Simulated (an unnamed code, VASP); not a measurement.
## One calculation of AgI, two programs

```
I Ag
1.0
     4.62040    0.00000    0.00000
    -2.31020    4.00138    0.00000
     0.00000    0.00000    7.56980
I Ag
2 2
Direct
  0.33333 0.66667 0.50000
  0.66667 0.33333 0.00000
  0.33333 0.66667 0.13000
  0.66667 0.33333 0.63000
```

Alike in both runs: task single point; functional LDA; k mesh 7 × 7 × 4; occupations fermi-dirac, width 0.05 eV; no spin polarisation.

|  | VASP | unnamed code |
| --- | --- | --- |
| version | VASP 6.6.1 | unnamed code |
| potentials or method | VASP PAW LDA potentials, release 64 (I, Ag) | unnamed-code PAW |
| plane-wave cutoff (eV) | 500 | 420 |
| valence electrons in the cell | 36 | 72 |

|  | VASP | unnamed code | unnamed code less VASP |
| --- | --- | --- | --- |
| gap on the k mesh at the Fermi level (eV) | 1.12 | 1.09 | -0.033 |
| least direct gap on the mesh (eV) | 1.12 | 1.09 | -0.033 |
| pressure (GPa) | -2.9 | -2.9 | 0.00 |
| traceless stress, the component that is largest in VASP (GPa) | 0.20 | 0.20 | -0.002 |
| rms of the force components (eV/Å) | 0.041 | 0.041 | 0.0000 |

LDA's correlation is that of Perdew and Zunger in VASP and of Perdew and Wang (1992) in the unnamed code. Atom by atom the forces differ by 0.000 eV/Å (rms over components). VASP's potentials hold 36 valence electrons a cell and the unnamed code's 72, so a difference there can come from the potentials and not from the codes.

Spin-orbit coupling is off throughout. Noted on the unnamed code's run: odd divisions of the mesh miss points on the zone boundary, where band edges often lie, so the gap on the mesh can be too wide.

How long it took:

|  | VASP | unnamed code |
| --- | --- | --- |
| wall time | not given | 10 s |
| run on | 1 core | 2 threads |
| processor | Intel Xeon 8259CL | Intel Xeon at 2.7 GHz |
| launch command | `mpirun -np 1 vasp_std > vasp.out` | `dft run input.yaml --threads 2 --pin off --max-ram 5632MiB --backend cpu --events-out ev --progress --plain --runs-dir out` |

Each time is that of a single run on a host shared with other jobs, which can slow it. A run may also have computed things that aren't shown. The unnamed code was a development build.
